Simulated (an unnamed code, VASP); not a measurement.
One calculation of Cs, two programs

Contents of POSCAR:

```
Cs
1.0
    5.3506869496      0.0000000000      0.0000000000
   -2.6753434748      4.6338308261      0.0000000000
    0.0000000000      0.0000000000      8.8090432782
Cs
2
Direct
    0.3333333333      0.6666666667      0.2500000000
    0.6666666667      0.3333333333      0.7500000000
```

The input INCAR.step1:

```
PREC = Accurate ; ENCUT = 520
ISMEAR = -1 ; SIGMA = 0.1
LREAL = F ; LASPH = T
NELM = 60 ; NBANDS = 16
GGA = PE ; ALGO = Normal
EDIFF = 1E-4 ; LWAVE = T
LCHARG = F
```

File INCAR.step2:

```
PREC = Accurate ; ENCUT = 520
EDIFF = 1E-6 ; ISMEAR = -1
SIGMA = 0.1 ; LREAL = F
LASPH = T ; NELM = 60
ALGO = Normal ; ISIF = 2
LWAVE = F ; LCHARG = F
METAGGA = R2SCAN ; LMIXTAU = T
NBANDS = 16 ; ISTART = 1
```

The input KPOINTS:

```
regular mesh
0
Gamma
  8 8 4
```

Input for the unnamed code:

```yaml
crystal:
  lattice:
    - [5.3506869496, 0.0, 0.0]
    - [-2.6753434748, 4.6338308261, 0.0]
    - [0.0, 0.0, 8.8090432782]
  atoms:
    - { symbol: Cs, position: [0.3333333333, 0.6666666667, 0.25] }
    - { symbol: Cs, position: [0.6666666667, 0.3333333333, 0.75] }
hamiltonian:
  xc: r2scan
  pseudopotentials:
    kind: paw
    paw:
      Cs: "pseudopotentials/Cs.paw"
basis:
  ecutwfc: 500
  fft_grid_basis: typed
kpoints:
  mp_grid: { grid: [8, 8, 4], shift: [0, 0, 0] }
magnetization:
  spin_polarized: false
scf:
  occupations: { method: fermi_dirac, width: 0.1 }
  lower_state_search: "off"
output:
  stress: true
```

Alike in both runs: task single point; functional r2SCAN; k mesh 8 × 8 × 4; occupations fermi-dirac, width 0.1 eV; no spin polarisation.

|  | VASP | unnamed code |
| --- | --- | --- |
| version | VASP 6.6.1 | unnamed code |
| potentials or method | VASP PAW PBE potentials, release 64 (Cs_sv) | plane waves (500 eV) with PAW, scalar-relativistic |
| plane-wave cutoff (eV) | 520 | 500 |
| valence electrons in the cell | 18 | 18 |

|  | VASP | unnamed code | unnamed code less VASP |
| --- | --- | --- | --- |
| pressure (GPa) | 0.3 | 0.3 | 0.00 |

VASP's potentials were made for PBE, not for r2SCAN. The functional is the same, so the differences come from potentials, cutoffs and numerics.

Neither program's run includes spin-orbit coupling.

Time and hardware:

- unnamed code: 26 s of wall time on 1 thread of an Intel Xeon Platinum 8259CL (Skylake/Cascade Lake), started by `dft run input.yaml --threads 1 --pin off --max-ram 3584MiB --backend cpu --events-out ev --progress --plain --runs-dir out`.

Each run was timed once on a shared host, so it is rough. A time includes anything else that the run computed. The unnamed code was a development build.
